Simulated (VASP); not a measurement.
A run of VASP 6.6.1 is set up as follows.

INCAR

```
SYSTEM = Na
ALGO = Normal
EDIFF = 1E-6
ENCUT = 400
GGA = RP
GGA_COMPAT = .False.
ISIF = 2
ISMEAR = 0
ISPIN = 2
LASPH = .True.
LCHARG = .False.
LORBIT = 11
LREAL = .False.
LWAVE = .False.
MAGMOM = 0.5
NBANDS = 14
NELM = 200
NELMDL = -8
PREC = Accurate
SIGMA = 0.005
```

Contents of KPOINTS:

```
k-points
0
Gamma
  1 1 1
  0 0 0
```

POSCAR

```
Na
1.0
   10.5000000000      0.0000000000      0.0000000000
    0.0000000000     11.0000000000      0.0000000000
    0.0000000000      0.0000000000     11.5000000000
Na
1
Direct
    0.5000000000      0.5045454500      0.5000000000
```

Potentials or basis: VASP PAW PBE potentials, release 64 (Na_pv).

Run with:

```sh
$ cat potpaw_PBE.64/Na_pv/POTCAR > POTCAR
$ mpirun -np 1 vasp_gam > vasp.out
```

Question: What does it give for the net moment?

Answer: 1.00 μB per cell.

Question: Estimate the gap between the frontier levels.

Answer: 1.40 eV.

Question: Predict the site moments.

Answer: Na +0.11 μB.

The RPBE single point behind this took 2.5 min of wall time on one MPI rank of Intel Xeon 8481C. The host was shared with other jobs.
